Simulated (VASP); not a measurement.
AgCl:

```
Ag Cl
1.0
     0.00000    2.73500    2.73500
     2.73500    0.00000    2.73500
     2.73500    2.73500    0.00000
Ag Cl
1 1
Direct
  0.00000 0.00000 0.00000
  0.50000 0.50000 0.50000
```

- Program: VASP 6.6.1
- Task: relaxation of cell and atoms
- Functional: r2SCAN
- Potentials or basis: VASP PAW PBE potentials, release 64 (Ag, Cl)
- Cutoff: 550 eV
- k mesh: 8 × 8 × 8
- Occupations: gaussian, width 0.02 eV
- Spin: no spin polarisation

At the start: pressure 2.2 GPa; volume 20.46 Å³/atom.

**Question.** Where does the relaxation end?

**Answer.** Over 3 steps the energy falls by 5.5 meV/atom and the volume is 21.28 Å³/atom (+4.0 %); space group Fm-3m (No. 225, to 0.1 Å) before and after.

The path:
```csv
step,energy change (eV),largest force (eV/Å),pressure (GPa),volume (Å³)
1,0.0000,0.0000,2.23,40.92
2,-0.0109,0.0000,-0.06,42.63
3,-0.0110,0.0000,-0.01,42.57
```

Final structure:
```cif
data_structure
_symmetry_space_group_name_H-M 'P 1'
_symmetry_Int_Tables_number 1
_cell_length_a 3.9193
_cell_length_b 3.9193
_cell_length_c 3.9193
_cell_angle_alpha 60.000
_cell_angle_beta 60.000
_cell_angle_gamma 60.000
_cell_volume 42.57
loop_
_atom_site_label
_atom_site_type_symbol
_atom_site_fract_x
_atom_site_fract_y
_atom_site_fract_z
_atom_site_occupancy
Ag1 Ag 0.00000 0.00000 0.00000 1
Cl1 Cl 0.50000 0.50000 0.50000 1
```

Caveat: the PAW data sets were made with another functional, which shifts forces and pressure a little.

Time and hardware: the r2SCAN cell relaxation behind this (2 atoms in its input) took 3.8 min on one MPI rank of Intel Xeon 8481C. The command was `mpirun -np 1 vasp_std > vasp.out`. The host was shared with other jobs.
